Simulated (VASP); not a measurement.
Set up this calculation in VASP 6.6.1, as the native input.

| Property | Result |
| --- | --- |
| Task | single point |
| Functional | PBE |
| Potentials or basis | VASP PAW PBE potentials, release 64 (Si, Ge_d) |
| Cutoff | 500 eV |
| k mesh | 4 × 4 × 2 |
| Occupations | gaussian, width 0.2 eV |
| Spin | no spin polarisation |
| Dipole correction | no |
| Further INCAR settings | ALGO = Normal; EDIFF = 1e-06; NBANDS = 36 |

The structure of Si3Ge lies in POSCAR:

```
Si3Ge
1.0
    4.7883862395      0.0000000000      0.0000000000
    0.0000000000      4.7883862395      0.0000000000
    0.0000000000      0.0000000000      6.5461321469
Si Ge
6 2
Direct
    0.0000000000      0.5000000000      0.3256557645
    0.5000000000      0.0000000000      0.6743442355
    0.2495332920      0.2495332920      0.0000000000
    0.7504667080      0.7504667080      0.0000000000
    0.2504667080      0.7495332920      0.0000000000
    0.7495332920      0.2504667080      0.0000000000
    0.0000000000      0.0000000000      0.5000000000
    0.5000000000      0.5000000000      0.5000000000
```

The cell was generated, and may not be a known phase.

One way to write it, as run:

INCAR

```
SYSTEM = Si3Ge
PREC = Accurate
ENCUT = 500
EDIFF = 1E-6
ISMEAR = 0
SIGMA = 0.2
LREAL = .FALSE.
LASPH = .TRUE.
NELM = 120
ALGO = Normal
ISIF = 2
LWAVE = .FALSE.
LCHARG = .TRUE.
GGA = PE
LELF = .TRUE.
LVHAR = .TRUE.
NBANDS = 36
GGA_COMPAT = .FALSE.
```

KPOINTS

```
Automatic mesh
0
G
  4 4 2
  0 0 0
```

Potentials or basis: VASP PAW PBE potentials, release 64 (Si, Ge_d).

The run is started by

```bash
$ cat potpaw_PBE.64/Si/POTCAR potpaw_PBE.64/Ge_d/POTCAR > POTCAR
$ mpirun -np 1 vasp_std > vasp.out
```

Results of the run:

| Property | Result |
| --- | --- |
| Pressure | 0.0 GPa |
| Largest force | 0.003 eV/Å |
| Band gap on the k mesh | zero (bands 26 and 27 overlap by 1.74 eV) |

Caveat: the k points lie up to 0.48 Å⁻¹ apart, too coarse for converged energies and pressures of a metal.

Wall time 56 s on 1 thread of Intel(R) Xeon(R) Processor (Emerald Rapids), on a shared host, peak memory 0.25 GiB.
